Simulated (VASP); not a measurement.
Here is a VASP 6.6.1 calculation.

Contents of INCAR:

```
SYSTEM = HfB2
PREC     = Accurate       ! precision mode
ENCUT    = 420            ! plane-wave cutoff, eV
EDIFF    = 1E-8           ! SCF threshold, eV
ISMEAR   = -1             ! smearing method
SIGMA    = 0.05           ! smearing width, eV
LREAL    = .False.        ! projectors in reciprocal space
LASPH    = .True.         ! aspherical terms in the spheres
NELM     = 120            ! most SCF steps
ALGO     = Normal         ! electronic algorithm
ISIF     = 2              ! what is computed and relaxed
LWAVE    = .False.        ! write WAVECAR
LCHARG   = .False.        ! write CHGCAR
GGA      = PE             ! functional
LEFG     = .True.       
NBANDS   = 15             ! bands
GGA_COMPAT= .False.
```

KPOINTS

```
Automatic mesh
0
Gamma
  13 13 11
  0 0 0
```

The input POSCAR:

```
HfB2
1.0
    3.0458000975      0.0000000000      0.0000000000
   -1.5229000488      2.6377402592      0.0000000000
    0.0000000000      0.0000000000      3.4800000000
Hf B
1 2
Direct
    0.0000000000      0.0000000000      0.0000000000
    0.3333333333      0.6666666667      0.5000000000
    0.6666666667      0.3333333333      0.5000000000
```

Potentials or basis: VASP PAW PBE potentials, release 64 (Hf_pv, B).

Launch:

```sh
$ cat potpaw_PBE.64/Hf_pv/POTCAR potpaw_PBE.64/B/POTCAR > POTCAR
$ mpirun -np 1 vasp_std > vasp.out
```

(1) Predict the band gap on the k mesh.

(2) What does it give for the pressure?

## Answers

(1) zero (bands 8 and 9 overlap by 1.44 eV).

(2) 19.3 GPa.

Caveat: the cell differs from its parent crystal (equal xx and yy strain of -3 %); the stress differs along the axes, from 10 to 24 GPa; without QUAD_EFG the Cq values of the log hold for a quadrupole moment of 1 mb, not for the nuclei; spin-orbit coupling is left out, which moves the levels of the heavy elements.

Cost: the VASP run behind this (3 atoms in its input) needed 34 s of wall time on one MPI rank of Intel Xeon Platinum 8259CL (Skylake/Cascade Lake). The host was shared, so the time is rough.
